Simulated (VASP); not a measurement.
# CdSe (R3m) in VASP: a series of runs

CdSe is run at these levels: PBEsol; tasks: single point.

Program: VASP 6.6.1. These are calculated values, not measurements. Logs are shortened: lines on timing, memory, paths and dates and some standing lists are left out, and cuts for length are marked.

**1. The cell of the first run**

Symmetry: R3m, No. 160, trigonal system. Conventional cell: a = 4.342 Å, b = 4.342 Å, c = 10.636 Å, α = 90.00°, β = 90.00°, γ = 120.00°. Cd (site symmetry 3m) has 4 Se at 2.18 to 2.85 Å within 2.9 Å. Se (site symmetry 3m) has 4 Cd at 2.18 to 2.85 Å within 2.9 Å.

**2. Single point, PBEsol (shortest bond scaled by 0.82)**

Contents of INCAR:

```
PREC = Accurate ; ENCUT = 500
EDIFF = 1E-6 ; ISMEAR = -1
SIGMA = 0.03 ; LREAL = F
LASPH = T ; NELM = 120
ALGO = Normal ; ISIF = 2
LWAVE = F ; LCHARG = F
GGA = PS ; NBANDS = 16
GGA_COMPAT = F
```

Contents of KPOINTS:

```
regular mesh
0
Gamma
  7 7 7
```

Contents of POSCAR:

```
CdSe
1.0
    0.0000000000      3.0702711986      3.0702711986
    3.0702711986      0.0000000000      3.0702711986
    3.0702711986      3.0702711986      0.0000000000
Cd Se
1 1
Direct
   -0.0675000000      0.0225000000      0.0225000000
    0.3175000000      0.2275000000      0.2275000000
```

Potentials or basis: VASP PAW PBE potentials, release 64 (Cd, Se).

Started as:

```
$ cat potpaw_PBE.64/Cd/POTCAR potpaw_PBE.64/Se/POTCAR > POTCAR
$ mpirun -np 1 vasp_std > vasp.out
```

OUTCAR:

```text
PREC = Accurate
   ENCUT = 500
   EDIFF = 1E-6
   ISMEAR = -1
   LREAL = F
   LASPH = T
   NELM = 120
   ISIF = 2
   GGA = PS

 ion  position               nearest neighbor table
   1  0.932  0.023  0.023-   2 2.18   2 2.85   2 2.85   2 2.85
   2  0.318  0.227  0.227-   1 2.18   1 2.85   1 2.85   1 2.85

  LATTYP: Found a face centered cubic cell.
 ALAT       =     6.1405423972

  Lattice vectors:

 A1 = (   0.0000000000,   3.0702711986,   3.0702711986)
 A2 = (   3.0702711986,   0.0000000000,   3.0702711986)
 A3 = (   3.0702711986,   3.0702711986,   0.0000000000)

Analysis of symmetry for initial positions (statically):
=====================================================================
 Subroutine PRICEL returns:
 Original cell was already a primitive cell.

 Routine SETGRP: Setting up the symmetry group for a
 face centered cubic supercell.

 Subroutine GETGRP returns: Found  6 space group operations
 (whereof  6 operations were pure point group operations)
 out of a pool of 48 trial point group operations.

The static configuration has the point symmetry C_3v.

Analysis of symmetry for dynamics (positions and initial velocities):
=====================================================================
 Subroutine PRICEL returns:
 Original cell was already a primitive cell.

 Routine SETGRP: Setting up the symmetry group for a
 face centered cubic supercell.

 Subroutine GETGRP returns: Found  6 space group operations
 (whereof  6 operations were pure point group operations)
 out of a pool of 48 trial point group operations.

The dynamic configuration has the point symmetry C_3v.

 Subroutine INISYM returns: Found  6 space group operations
 (whereof  6 operations are pure point group operations),
 and found     1 'primitive' translations

----------------------------------------------------------------------------------------

                                     Primitive cell

  volume of cell :      57.8842

  direct lattice vectors                    reciprocal lattice vectors
     0.000000000  3.070271199  3.070271199    -0.162852063  0.162852063  0.162852063
     3.070271199  0.000000000  3.070271199     0.162852063 -0.162852063  0.162852063
     3.070271199  3.070271199  0.000000000     0.162852063  0.162852063 -0.162852063

  length of vectors
     4.342019169  4.342019169  4.342019169     0.282068048  0.282068048  0.282068048

  position of ions in fractional coordinates (direct lattice)
     0.932500000  0.022500000  0.022500000
     0.317500000  0.227500000  0.227500000

  ion indices of the primitive-cell ions
   primitive index   ion index
                 1           1
                 2           2

----------------------------------------------------------------------------------------

 KPOINTS: regular mesh

Automatic generation of k-mesh.
 Grid dimensions read from file:
 generate k-points for:    7    7    7

 Generating k-lattice:

  Cartesian coordinates                     Fractional coordinates (reciprocal lattice)
    -0.023264580  0.023264580  0.023264580     0.142857143  0.000000000  0.000000000
     0.023264580 -0.023264580  0.023264580     0.000000000  0.142857143  0.000000000
     0.023264580  0.023264580 -0.023264580     0.000000000  0.000000000  0.142857143

  Length of vectors
     0.040295435  0.040295435  0.040295435

  Shift w.r.t. Gamma in fractional coordinates (k-lattice)
     0.000000000  0.000000000  0.000000000

 Subroutine IBZKPT returns following result:
 ===========================================

 Found     44 irreducible k-points:

 Following reciprocal coordinates:
            Coordinates               Weight
  0.000000  0.000000  0.000000      1.000000
  0.142857  0.000000  0.000000      2.000000
  0.000000  0.142857  0.000000      6.000000
  0.285714  0.000000  0.000000      2.000000
  0.000000  0.285714  0.000000      6.000000
  0.428571  0.000000  0.000000      2.000000
[... 16 lines left out ...]
  0.285714  0.285714  0.000000      6.000000
  0.428571  0.285714  0.000000      6.000000
 [... further k-points ...]
   k-points           NKPTS =     44   k-points in BZ     NKDIM =     44   number of bands    NBANDS=     16
   number of dos      NEDOS =    301   number of ions     NIONS =      2
   total plane-waves  NPLWV =  32768
   dimension x,y,z NGX =    32 NGY =   32 NGZ =   32
   dimension x,y,z NGXF=    64 NGYF=   64 NGZF=   64
   ions per type =               1   1
   NGX,Y,Z   is equivalent  to a cutoff of  12.25, 12.25, 12.25 a.u.
   NGXF,Y,Z  is equivalent  to a cutoff of  24.50, 24.50, 24.50 a.u.
 SYSTEM =  unknown system
   PREC   = accura    normal or accurate (medium, high low for compatibility)
   ISTART =      0    job   : 0-new  1-cont  2-samecut
   ICHARG =      2    charge: 1-file 2-atom 10-const
   ISPIN  =      1    spin polarized calculation?
   LNONCOLLINEAR =      F non collinear calculations
   LSORBIT =      F    spin-orbit coupling
   LASPH  =      T    aspherical Exc in radial PAW
   ENCUT  =  500.0 eV  36.75 Ry    6.06 a.u.   7.92  7.92  7.92*2*pi/ulx,y,z
   NELM   =    120;   NELMIN=  2; NELMDL= -5     # of ELM steps
   EDIFF  = 0.1E-05   stopping-criterion for ELM
   LREAL  =      F    real-space projection
   EDIFFG = 0.1E-04   stopping-criterion for IOM
   NSW    =      0    number of steps for IOM
   IBRION =     -1    ionic relax: 0-MD 1-quasi-New 2-CG
   NFREE  =      0    steps in history (QN), initial steepest desc. (CG)
   ISIF   =      2    stress and relaxation
   ISYM   =      2    0-nonsym 1-usesym 2-fastsym
   POTIM  = 0.5000    time-step for ionic-motion
   TEBEG  =    0.0;   TEEND  =   0.0 temperature during run
   PSTRESS=    0.0 pullay stress
   NELECT =      18.0000    total number of electrons
   NUPDOWN=      -1.0000    fix difference up-down
   EMIN   =  10.00;   EMAX   =-10.00  energy-range for DOS
   EFERMI =   0.00;   METHOD = LEGACY
   ISMEAR =    -1;   SIGMA  =   0.03  broadening in eV -4-tet -1-fermi 0-gaus
   EFERMI_NEDOS =   21; number of points for ismear=-14 and -15
   IALGO  =     38    algorithm
   IMIX   =      4    mixing-type and parameters
     AMIX     =   0.40;   BMIX     =  1.00
     AMIX_MAG =   1.60;   BMIX_MAG =  1.00
  volume/ion in A,a.u.               =      28.94       195.31
  Fermi-wavevector in a.u.,A,eV,Ry     =   1.109121  2.095935 16.737199  1.230149
  Thomas-Fermi vector in A             =   2.245657
   LORBIT       =      0    0 simple, 1 ext, 2 COOP (PROOUT), +10 PAW based schemes
   GGA     = PS    functional components
   LHFCALC =     F    Hartree Fock is set to
   AEXX    =    0.0000 exact exchange contribution
   IVDW    =     0    specifies the selected vdW correction
   LEPSILON=     F    determine dielectric tensor
   LRPA    =     F    only Hartree local field effects (RPA)
 non-spin polarized calculation
  energy-cutoff  :      500.00
  volume of cell :       57.88
 maximum number of plane-waves:      1483
   NGX = 15   NGY = 15   NGZ = 15

 number of electron      17.9999997 magnetization

 Free energy of the ion-electron system (eV)
  ---------------------------------------------------
  ext. energy  EPLUGINS =         0.00000000
  ---------------------------------------------------
  free energy    TOTEN  =        -5.13637141 eV

  energy without entropy =       -5.13636818  energy(sigma->0) =       -5.13636980

 E-fermi :   1.0052     XC(G=0):  -8.9533

 val. band max:        0.7679279080   @ k =   0.0000   0.0000   0.0000
 cond. band min:       1.2106031229   @ k =   0.0000   0.0000   0.0000
 fundamental gap:      0.4426752148
 Fermi energy:         1.0051633141

 k-point     1 :       0.0000    0.0000    0.0000
  band No.  band energies     occupation
      1     -12.3284      2.00000
      2      -7.7613      2.00000
      3      -7.5571      2.00000
      4      -7.5571      2.00000
      5      -7.1592      2.00000
      6      -7.1592      2.00000
[... 8 lines left out ...]
     15      11.2771      0.00000
     16      11.2771      0.00000

 k-point     2 :       0.1429    0.0000    0.0000
  band No.  band energies     occupation
      1     -12.2498      2.00000
      2      -7.7070      2.00000
      3      -7.5157      2.00000
      4      -7.5157      2.00000
      5      -7.1690      2.00000
      6      -7.1690      2.00000
[... 8 lines left out ...]
     15      10.4371      0.00000
     16      10.8938      0.00000

 k-point     3 :       0.0000    0.1429    0.0000
  band No.  band energies     occupation
      1     -12.2704      2.00000
      2      -7.7558      2.00000
      3      -7.5635      2.00000
      4      -7.4915      2.00000
      5      -7.1511      2.00000
      6      -7.1470      2.00000
[... 8 lines left out ...]
     15      10.6876      0.00000
     16      10.9355      0.00000

 k-point     4 :       0.2857    0.0000    0.0000
  band No.  band energies     occupation
      1     -12.0686      2.00000
      2      -7.5115      2.00000
      3      -7.4195      2.00000
      4      -7.4195      2.00000
      5      -7.1907      2.00000
      6      -7.1907      2.00000
[... 8 lines left out ...]
     15      10.3313      0.00000
     16      10.4402      0.00000

 k-point     5 :       0.0000    0.2857    0.0000
  band No.  band energies     occupation
      1     -12.1381      2.00000
      2      -7.7310      2.00000
      3      -7.5799      2.00000
      4      -7.3516      2.00000
      5      -7.1169      2.00000
      6      -7.0847      2.00000
[... 8 lines left out ...]
     15      10.7448      0.00000
     16      11.0011      0.00000

 k-point     6 :       0.4286    0.0000    0.0000
  band No.  band energies     occupation
      1     -11.9192      2.00000
      2      -7.3396      2.00000
      3      -7.3396      2.00000
      4      -7.2121      2.00000
      5      -7.2069      2.00000
      6      -7.2069      2.00000
[... 8 lines left out ...]
     15      11.7180      0.00000
     16      11.7180      0.00000

 k-point     7 :       0.0000    0.4286    0.0000
  band No.  band energies     occupation
      1     -12.0303      2.00000
      2      -7.7025      2.00000
      3      -7.5949      2.00000
      4      -7.2850      2.00000
      5      -7.0905      2.00000
      6      -6.9077      2.00000
[... 8 lines left out ...]
     15      12.0629      0.00000
     16      12.4691      0.00000

 k-point     8 :       0.1429    0.1429    0.0000
  band No.  band energies     occupation
      1     -12.2443      2.00000
      2      -7.7410      2.00000
      3      -7.5136      2.00000
      4      -7.5130      2.00000
      5      -7.1548      2.00000
      6      -7.1486      2.00000
[... 8 lines left out ...]
     15      11.4239      0.00000
     16      11.5760      0.00000

 k-point     9 :       0.2857    0.1429    0.0000
  band No.  band energies     occupation
      1     -12.0980      2.00000
      2      -7.6159      2.00000
      3      -7.4512      2.00000
      4      -7.4092      2.00000
      5      -7.1668      2.00000
      6      -7.1626      2.00000
[... 8 lines left out ...]
     15      11.3102      0.00000
     16      12.1053      0.00000
[... 172 lines left out ...]
 k-point    19 :       0.0000   -0.2857    0.1429
  band No.  band energies     occupation
      1     -12.0657      2.00000
      2      -7.7362      2.00000
      3      -7.5640      2.00000
      4      -7.3240      2.00000
      5      -7.1139      2.00000
      6      -6.9740      2.00000
[... 8 lines left out ...]
     15      11.3994      0.00000
     16      12.6945      0.00000

 k-point    20 :       0.1429    0.0000   -0.2857
  band No.  band energies     occupation
      1     -12.0368      2.00000
      2      -7.6477      2.00000
      3      -7.5449      2.00000
      4      -7.2915      2.00000
      5      -7.1264      2.00000
      6      -7.0284      2.00000
[... 8 lines left out ...]
     15      11.3383      0.00000
     16      12.2386      0.00000

 k-point    21 :      -0.1429    0.1429    0.0000
  band No.  band energies     occupation
      1     -12.1581      2.00000
      2      -7.6648      2.00000
      3      -7.5286      2.00000
      4      -7.4038      2.00000
      5      -7.1603      2.00000
      6      -7.1596      2.00000
[... 8 lines left out ...]
     15      10.5367      0.00000
     16      11.9249      0.00000

 k-point    22 :       0.0000   -0.1429    0.1429
  band No.  band energies     occupation
      1     -12.1917      2.00000
      2      -7.7613      2.00000
      3      -7.5556      2.00000
      4      -7.4225      2.00000
      5      -7.1383      2.00000
      6      -7.1017      2.00000
[... 8 lines left out ...]
     15      11.0205      0.00000
     16      11.9293      0.00000

 k-point    23 :       0.2857    0.2857    0.0000
  band No.  band energies     occupation
      1     -12.0528      2.00000
      2      -7.6853      2.00000
      3      -7.4265      2.00000
      4      -7.4103      2.00000
      5      -7.1220      2.00000
      6      -7.0836      2.00000
[... 8 lines left out ...]
     15      12.2569      0.00000
     16      13.8403      0.00000

 k-point    24 :       0.4286    0.2857    0.0000
  band No.  band energies     occupation
      1     -11.9285      2.00000
      2      -7.5864      2.00000
      3      -7.3594      2.00000
      4      -7.3217      2.00000
      5      -7.1365      2.00000
      6      -7.0070      2.00000
[... 8 lines left out ...]
     15      12.7149      0.00000
     16      13.8462      0.00000

 [... further k-points ...]

------------------------ aborting loop because EDIFF is reached ----------------------------------------

  FORCE on cell =-STRESS in cart. coord.  units (eV):
  Direction    XX          YY          ZZ          XY          YZ          ZX
  --------------------------------------------------------------------------------------
  -------------------------------------------------------------------------------------
  Total        2.4704342      2.4704342      2.4704342     -3.9090092      3.9090092     -3.9090092
  in kB       68.3791453     68.3791453     68.3791453   -108.1974605    108.1974605   -108.1974605
  external PRESSURE =      68.3791453 kB  Pullay stress =       0.0000000 kB

 VOLUME and BASIS-vectors are now :
 -----------------------------------------------------------------------------
  energy-cutoff  :      500.00
  volume of cell :       57.88
      direct lattice vectors                 reciprocal lattice vectors
     0.000000000  3.070271199  3.070271199    -0.162852063  0.162852063  0.162852063
     3.070271199  0.000000000  3.070271199     0.162852063 -0.162852063  0.162852063
     3.070271199  3.070271199  0.000000000     0.162852063  0.162852063 -0.162852063

 POSITION                                       TOTAL-FORCE (eV/Angst)
 -----------------------------------------------------------------------------------
      0.13816      2.93211      2.93211        -3.481589      3.481589      3.481589
      1.39697      1.67330      1.67330         3.481589     -3.481589     -3.481589
 -----------------------------------------------------------------------------------
    total drift:                               -0.000341      0.000342      0.000342

  FREE ENERGIE OF THE ION-ELECTRON SYSTEM (eV)
  ---------------------------------------------------
  free  energy   TOTEN  =        -5.1363714109 eV

  energy  without entropy=       -5.1363681830  energy(sigma->0) =       -5.13636980
```

Wall time 36 s (1 thread of AMD EPYC 7R13 (Zen 3), shared host); peak memory 0.16 GiB.

Results:

| Item | Value |
| --- | --- |
| Free energy | -5.1364 eV |
| Pressure | 6.8 GPa |
| Largest force | 6.030 eV/Å |
| Band gap on the k mesh | 0.44 eV |

Forces in eV/Å, atoms in the order of the input:
```
Cd  -3.482  3.482  3.482
Se   3.482 -3.482 -3.482
```

Levels at points of the mesh, in eV from the valence-band top:
```tsv
k point	band 5	band 6	band 7	band 8	band 9	band 10	band 11	band 12	band 13	band 14
(0.00, 0.00, 0.00)	-7.93	-7.93	-0.75	0.00	0.00	0.44	5.59	5.59	6.64	9.08
```

Caveat: the cell differs from its parent crystal (shortest bond scaled by 0.82); the cell stands under pressure; semilocal functionals underestimate gaps, and a narrow one can read as zero; the PAW data sets were made with another functional, which shifts forces and pressure a little.

[end of part 1 of 2]
